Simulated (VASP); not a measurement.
# SiO2 (P4_12_12) in VASP: settings compared

SiO2 is run at these levels: PBE, r2SCAN; tasks: single point.

Program: VASP 6.6.1. These are calculated values, not measurements. Logs are shortened: lines on timing, memory, paths and dates and some standing lists are left out, and cuts for length are marked.

## (1) The cell of the first run

Symmetry: P4_12_12, No. 92, tetragonal system. The conventional cell has a = 4.979 Å, b = 4.979 Å, c = 6.915 Å, α = 90.00°, β = 90.00°, γ = 90.00°. Si (site symmetry 2) has 4 O at 1.61 Å within 2.1 Å. Within 2.1 Å of O (site symmetry 1) lie 2 Si at 1.61 Å.

## (2) Single point, PBE

File INCAR:

```
SYSTEM = SiO2
  PREC = Accurate
  ENCUT = 520
  EDIFF = 1E-7
  ISMEAR = -1
  SIGMA = 0.02
  LREAL = .FALSE.
  LASPH = .TRUE.
  NELM = 80
  ALGO = Normal
  ISIF = 2
  LWAVE = .FALSE.
  LCHARG = .TRUE.
  GGA = PE
  LELF = .TRUE.
  LVHAR = .TRUE.
  NBANDS = 44
```

File KPOINTS:

```
regular mesh
0
G
  6 6 4
  0 0 0
```

File POSCAR:

```
SiO2
1.0
    4.9791963789      0.0000000000      0.0000000000
    0.0000000000      4.9791963789      0.0000000000
    0.0000000000      0.0000000000      6.9149501424
Si O
4 8
Direct
    0.6975454648      0.6975454648      0.5000000000
    0.8024545352      0.1975454648      0.7500000000
    0.1975454648      0.8024545352      0.2500000000
    0.3024545352      0.3024545352      0.0000000000
    0.8907366699      0.7618304501      0.3185486099
    0.1092633301      0.2381695499      0.8185486099
    0.7618304501      0.8907366699      0.6814513901
    0.2618304501      0.6092633301      0.0685486099
    0.2381695499      0.1092633301      0.1814513901
    0.3907366699      0.7381695499      0.4314513901
    0.6092633301      0.2618304501      0.9314513901
    0.7381695499      0.3907366699      0.5685486099
```

Potentials or basis: VASP PAW PBE potentials, release 64 (Si, O).

Launch:

```bash
$ cat potpaw_PBE.64/Si/POTCAR potpaw_PBE.64/O/POTCAR > POTCAR
$ mpirun -np 1 vasp_std > vasp.out
```

OUTCAR:

```text
SYSTEM = SiO2
   PREC = Accurate
   ENCUT = 520
   EDIFF = 1E-7
   ISMEAR = -1
   LREAL = .FALSE.
   LASPH = .TRUE.
   NELM = 80
   ISIF = 2
   GGA = PE

 ion  position               nearest neighbor table
   1  0.698  0.698  0.500-  10 1.61  12 1.61   5 1.61   7 1.61   2 3.08   3 3.08   2 3.08   3 3.08

   2  0.802  0.198  0.750-   6 1.61   7 1.61  11 1.61  12 1.61   1 3.08   4 3.08   1 3.08   4 3.08

   3  0.198  0.802  0.250-   5 1.61   9 1.61   8 1.61  10 1.61   1 3.08   4 3.08   4 3.08   1 3.08

   4  0.302  0.302  0.000-   8 1.61  11 1.61   9 1.61   6 1.61   2 3.08   3 3.08   3 3.08   2 3.08

   5  0.891  0.762  0.319-   3 1.61   1 1.61
   6  0.109  0.238  0.819-   2 1.61   4 1.61
   7  0.762  0.891  0.681-   2 1.61   1 1.61
   8  0.262  0.609  0.069-   4 1.61   3 1.61
   9  0.238  0.109  0.181-   3 1.61   4 1.61
  10  0.391  0.738  0.431-   1 1.61   3 1.61
  11  0.609  0.262  0.931-   4 1.61   2 1.61
  12  0.738  0.391  0.569-   1 1.61   2 1.61

  LATTYP: Found a simple tetragonal cell.
 ALAT       =     4.9791963789
 C/A-ratio  =     1.3887683104

  Lattice vectors:

 A1 = (   4.9791963789,   0.0000000000,   0.0000000000)
 A2 = (   0.0000000000,   4.9791963789,   0.0000000000)
 A3 = (   0.0000000000,   0.0000000000,   6.9149501424)

Analysis of symmetry for initial positions (statically):
=====================================================================
 Subroutine PRICEL returns:
 Original cell was already a primitive cell.

 Routine SETGRP: Setting up the symmetry group for a
 simple tetragonal supercell.

 Subroutine GETGRP returns: Found  8 space group operations
 (whereof  2 operations were pure point group operations)
 out of a pool of 16 trial point group operations.

The static configuration has the point symmetry C_2 .
 The point group associated with its full space group is D_4 .

Analysis of symmetry for dynamics (positions and initial velocities):
=====================================================================
 Subroutine PRICEL returns:
 Original cell was already a primitive cell.

 Routine SETGRP: Setting up the symmetry group for a
 simple tetragonal supercell.

 Subroutine GETGRP returns: Found  8 space group operations
 (whereof  2 operations were pure point group operations)
 out of a pool of 16 trial point group operations.

The dynamic configuration has the point symmetry C_2 .
 The point group associated with its full space group is D_4 .

 Subroutine INISYM returns: Found  8 space group operations
 (whereof  2 operations are pure point group operations),
 and found     1 'primitive' translations

----------------------------------------------------------------------------------------

                                     Primitive cell

  volume of cell :     171.4382

  direct lattice vectors                    reciprocal lattice vectors
     4.979196379  0.000000000  0.000000000     0.200835622  0.000000000  0.000000000
     0.000000000  4.979196379  0.000000000     0.000000000  0.200835622  0.000000000
     0.000000000  0.000000000  6.914950142     0.000000000  0.000000000  0.144614202

  length of vectors
     4.979196379  4.979196379  6.914950142     0.200835622  0.200835622  0.144614202

  position of ions in fractional coordinates (direct lattice)
     0.697545465  0.697545465  0.500000000
     0.802454535  0.197545465  0.750000000
     0.197545465  0.802454535  0.250000000
     0.302454535  0.302454535  0.000000000
     0.890736670  0.761830450  0.318548610
     0.109263330  0.238169550  0.818548610
     0.761830450  0.890736670  0.681451390
     0.261830450  0.609263330  0.068548610
     0.238169550  0.109263330  0.181451390
     0.390736670  0.738169550  0.431451390
     0.609263330  0.261830450  0.931451390
     0.738169550  0.390736670  0.568548610

  ion indices of the primitive-cell ions
   primitive index   ion index
                 1           1
                 2           2
                 3           3
                 4           4
                 5           5
                 6           6
                 7           7
                 8           8
                 9           9
                10          10
                11          11
                12          12

----------------------------------------------------------------------------------------

 KPOINTS: regular mesh

Automatic generation of k-mesh.
 Grid dimensions read from file:
 generate k-points for:    6    6    4

 Generating k-lattice:

  Cartesian coordinates                     Fractional coordinates (reciprocal lattice)
     0.033472604  0.000000000  0.000000000     0.166666667  0.000000000  0.000000000
     0.000000000  0.033472604  0.000000000     0.000000000  0.166666667  0.000000000
     0.000000000  0.000000000  0.036153551     0.000000000  0.000000000  0.250000000

  Length of vectors
     0.033472604  0.033472604  0.036153551

  Shift w.r.t. Gamma in fractional coordinates (k-lattice)
     0.000000000  0.000000000  0.000000000

 Subroutine IBZKPT returns following result:
 ===========================================

 Found     30 irreducible k-points:

 Following reciprocal coordinates:
            Coordinates               Weight
  0.000000  0.000000  0.000000      1.000000
  0.166667  0.000000  0.000000      4.000000
  0.333333  0.000000  0.000000      4.000000
  0.500000  0.000000  0.000000      2.000000
  0.166667  0.166667  0.000000      4.000000
  0.333333  0.166667  0.000000      8.000000
[... 16 lines left out ...]
  0.333333  0.000000  0.500000      4.000000
  0.500000  0.000000  0.500000      2.000000
 [... further k-points ...]
   k-points           NKPTS =     30   k-points in BZ     NKDIM =     30   number of bands    NBANDS=     44
   number of dos      NEDOS =    301   number of ions     NIONS =     12
   total plane-waves  NPLWV =  86400
   dimension x,y,z NGX =    40 NGY =   40 NGZ =   54
   dimension x,y,z NGXF=    80 NGYF=   80 NGZF=  108
   ions per type =               4   8
   NGX,Y,Z   is equivalent  to a cutoff of  13.36, 13.36, 12.98 a.u.
   NGXF,Y,Z  is equivalent  to a cutoff of  26.71, 26.71, 25.96 a.u.
 SYSTEM =  SiO2
   PREC   = accura    normal or accurate (medium, high low for compatibility)
   ISTART =      0    job   : 0-new  1-cont  2-samecut
   ICHARG =      2    charge: 1-file 2-atom 10-const
   ISPIN  =      1    spin polarized calculation?
   LNONCOLLINEAR =      F non collinear calculations
   LSORBIT =      F    spin-orbit coupling
   LASPH  =      T    aspherical Exc in radial PAW
   ENCUT  =  520.0 eV  38.22 Ry    6.18 a.u.   9.26  9.26 12.86*2*pi/ulx,y,z
   NELM   =     80;   NELMIN=  2; NELMDL= -5     # of ELM steps
   EDIFF  = 0.1E-06   stopping-criterion for ELM
   LREAL  =      F    real-space projection
   EDIFFG = 0.1E-05   stopping-criterion for IOM
   NSW    =      0    number of steps for IOM
   IBRION =     -1    ionic relax: 0-MD 1-quasi-New 2-CG
   NFREE  =      0    steps in history (QN), initial steepest desc. (CG)
   ISIF   =      2    stress and relaxation
   ISYM   =      2    0-nonsym 1-usesym 2-fastsym
   POTIM  = 0.5000    time-step for ionic-motion
   TEBEG  =    0.0;   TEEND  =   0.0 temperature during run
   PSTRESS=    0.0 pullay stress
   NELECT =      64.0000    total number of electrons
   NUPDOWN=      -1.0000    fix difference up-down
   EMIN   =  10.00;   EMAX   =-10.00  energy-range for DOS
   EFERMI =   0.00;   METHOD = LEGACY
   ISMEAR =    -1;   SIGMA  =   0.02  broadening in eV -4-tet -1-fermi 0-gaus
   EFERMI_NEDOS =   21; number of points for ismear=-14 and -15
   IALGO  =     38    algorithm
   IMIX   =      4    mixing-type and parameters
     AMIX     =   0.40;   BMIX     =  1.00
     AMIX_MAG =   1.60;   BMIX_MAG =  1.00
  volume/ion in A,a.u.               =      14.29        96.41
  Fermi-wavevector in a.u.,A,eV,Ry     =   1.178779  2.227569 18.905559  1.389519
  Thomas-Fermi vector in A             =   2.315102
   LORBIT       =      0    0 simple, 1 ext, 2 COOP (PROOUT), +10 PAW based schemes
   GGA     = PE    functional components
   LHFCALC =     F    Hartree Fock is set to
   AEXX    =    0.0000 exact exchange contribution
   IVDW    =     0    specifies the selected vdW correction
   LEPSILON=     F    determine dielectric tensor
   LRPA    =     F    only Hartree local field effects (RPA)
 non-spin polarized calculation
  energy-cutoff  :      520.00
  volume of cell :      171.44
 maximum number of plane-waves:      4646
 NGX is ok and might be reduce to    40
   NGX = 19   NGY = 19   NGZ = 25

 number of electron      63.9999965 magnetization

 Free energy of the ion-electron system (eV)
  ---------------------------------------------------
  ext. energy  EPLUGINS =         0.00000000
  ---------------------------------------------------
  free energy    TOTEN  =       -94.84562910 eV

  energy without entropy =      -94.84562910  energy(sigma->0) =      -94.84562910

 E-fermi :   0.5492     XC(G=0):  -8.4422

 val. band max:        0.1468771975   @ k =   0.0000   0.0000   0.0000
 cond. band min:       5.8735093782   @ k =   0.0000   0.0000   0.0000
 fundamental gap:      5.7266321807
 Fermi energy:         0.5491794836

 k-point     1 :       0.0000    0.0000    0.0000
  band No.  band energies     occupation
      1     -19.3176      2.00000
      2     -18.4124      2.00000
      3     -18.4124      2.00000
      4     -17.2492      2.00000
      5     -17.2051      2.00000
      6     -17.1992      2.00000
[... 36 lines left out ...]
     43      11.5526      0.00000
     44      11.6993      0.00000
[... 1040 lines left out ...]
      4     -17.8829      2.00000
      5     -17.2480      2.00000
      6     -17.2480      2.00000
[... 36 lines left out ...]
     43      11.6347      0.00000
     44      11.6404      0.00000

 [... further k-points ...]

------------------------ aborting loop because EDIFF is reached ----------------------------------------

  FORCE on cell =-STRESS in cart. coord.  units (eV):
  Direction    XX          YY          ZZ          XY          YZ          ZX
  --------------------------------------------------------------------------------------
  -------------------------------------------------------------------------------------
  Total        5.1188337      5.1188337      5.2891262      0.0000000      0.0000000      0.0000000
  in kB       47.8381125     47.8381125     49.4295835      0.0000000      0.0000000      0.0000000
  external PRESSURE =      48.3686029 kB  Pullay stress =       0.0000000 kB

 VOLUME and BASIS-vectors are now :
 -----------------------------------------------------------------------------
  energy-cutoff  :      520.00
  volume of cell :      171.44
      direct lattice vectors                 reciprocal lattice vectors
     4.979196379  0.000000000  0.000000000     0.200835622  0.000000000  0.000000000
     0.000000000  4.979196379  0.000000000     0.000000000  0.200835622  0.000000000
     0.000000000  0.000000000  6.914950142     0.000000000  0.000000000  0.144614202

 POSITION                                       TOTAL-FORCE (eV/Angst)
 -----------------------------------------------------------------------------------
      3.47322      3.47322      3.45748         0.003471      0.003471      0.000000
      3.99558      0.98362      5.18621        -0.003471      0.003471      0.000000
      0.98362      3.99558      1.72874         0.003471     -0.003471      0.000000
      1.50598      1.50598      0.00000        -0.003471     -0.003471      0.000000
      4.43515      3.79330      2.20275        -0.144057      0.032345     -0.225182
      0.54404      1.18589      5.66022         0.144057     -0.032345     -0.225182
      3.79330      4.43515      4.71220         0.032345     -0.144057      0.225182
      1.30371      3.03364      0.47401         0.032345      0.144057     -0.225182
      1.18589      0.54404      1.25473        -0.032345      0.144057      0.225182
      1.94555      3.67549      2.98346        -0.144057     -0.032345      0.225182
      3.03364      1.30371      6.44094         0.144057      0.032345      0.225182
      3.67549      1.94555      3.93149        -0.032345     -0.144057     -0.225182
 -----------------------------------------------------------------------------------
    total drift:                               -0.000000      0.000000      0.000000

  FREE ENERGIE OF THE ION-ELECTRON SYSTEM (eV)
  ---------------------------------------------------
  free  energy   TOTEN  =       -94.8456290989 eV

  energy  without entropy=      -94.8456290989  energy(sigma->0) =      -94.84562910
```

Run time: 3.7 min. Hardware: 1 thread of Oxide Virtual Turin-like, shared host; peak memory 0.33 GiB.

What came out:

```yaml
Free_energy: -94.8456 eV
Pressure: 4.8 GPa
Largest_force: 0.269 eV/Å
Band_gap_on_the_k_mesh: 5.73 eV
```

Forces on the atoms (eV/Å):
```
Si   0.003  0.003  0.000
Si  -0.003  0.003  0.000
Si   0.003 -0.003  0.000
Si  -0.003 -0.003  0.000
O   -0.144  0.032 -0.225
O    0.144 -0.032 -0.225
O    0.032 -0.144  0.225
O    0.032  0.144 -0.225
O   -0.032  0.144  0.225
O   -0.144 -0.032  0.225
O    0.144  0.032  0.225
O   -0.032 -0.144 -0.225
```

Stress tensor (GPa, compression positive):
```
4.78 0.00 0.00
0.00 4.78 0.00
0.00 0.00 4.94
```

Caveat: the cell stands under pressure.

## (3) Single point, r2SCAN

POSCAR is that of step 2.

File INCAR.step1:

```
SYSTEM = SiO2
  PREC = Accurate
  ENCUT = 520
  ISMEAR = 0
  SIGMA = 0.01
  LREAL = .False.
  LASPH = .True.
  NELM = 60
  NBANDS = 44
  GGA = PE
  ALGO = Normal
  EDIFF = 1E-4
  LWAVE = .True.
  LCHARG = .False.
```

File INCAR.step2:

```
SYSTEM = SiO2
  PREC = Accurate
  ENCUT = 520
  EDIFF = 1E-6
  ISMEAR = 0
  SIGMA = 0.01
  LREAL = .False.
  LASPH = .True.
  NELM = 60
  ALGO = Normal
  ISIF = 2
  LWAVE = .False.
  LCHARG = .False.
  METAGGA = R2SCAN
  LMIXTAU = .True.
  NBANDS = 44
  ISTART = 1
```

File KPOINTS:

```
Automatic mesh
0
Gamma
  6 6 4
  0 0 0
```

Potentials or basis: VASP PAW PBE potentials, release 64 (Si, O).

Launch:

```bash
$ cat potpaw_PBE.64/Si/POTCAR potpaw_PBE.64/O/POTCAR > POTCAR
$ cp INCAR.step1 INCAR
$ mpirun -np 1 vasp_std > vasp.out
$ cp INCAR.step2 INCAR
$ mpirun -np 1 vasp_std > vasp.out
```

It took 8.4 min on 1 thread of Oxide Virtual Turin-like, shared host; peak memory 0.36 GiB.

It converged, with:

| Property | Result |
| --- | --- |
| Free energy | -119.1642 eV |
| Pressure | 0.2 GPa |
| Largest force | 0.027 eV/Å |
| Band gap on the k mesh | 6.35 eV |

Forces in eV/Å, atoms in the order of the input:
```
Si  -0.019 -0.019  0.000
Si   0.019 -0.019  0.000
Si  -0.019  0.019  0.000
Si   0.019  0.019  0.000
O   -0.003  0.000  0.003
O    0.003  0.000  0.003
O    0.000 -0.003 -0.003
O    0.000  0.003  0.003
O    0.000  0.003 -0.003
O   -0.003  0.000 -0.003
O    0.003  0.000 -0.003
O    0.000 -0.003  0.003
```

Levels at points of the mesh, in eV from the valence-band top:
```tsv
k point	band 29	band 30	band 31	band 32	band 33	band 34	band 35	band 36
(0.00, 0.00, 0.00)	-0.69	-0.31	-0.31	0.00	6.35	9.63	9.63	10.12
(0.50, 0.00, 0.00)	-0.65	-0.65	-0.50	-0.50	8.46	8.46	10.04	10.04
(0.50, 0.50, 0.00)	-0.60	-0.60	-0.54	-0.54	9.45	9.45	9.64	9.64
(0.00, 0.00, 0.50)	-0.55	-0.55	-0.40	-0.40	7.64	7.64	10.32	10.32
(0.50, 0.00, 0.50)	-0.94	-0.94	-0.18	-0.18	8.91	8.91	9.61	9.61
(0.50, 0.50, 0.50)	-0.62	-0.62	-0.62	-0.62	9.98	9.98	9.98	9.98
```

Caveat: the PAW data sets were made with another functional, which shifts forces and pressure a little. A k mesh can miss the band edges.
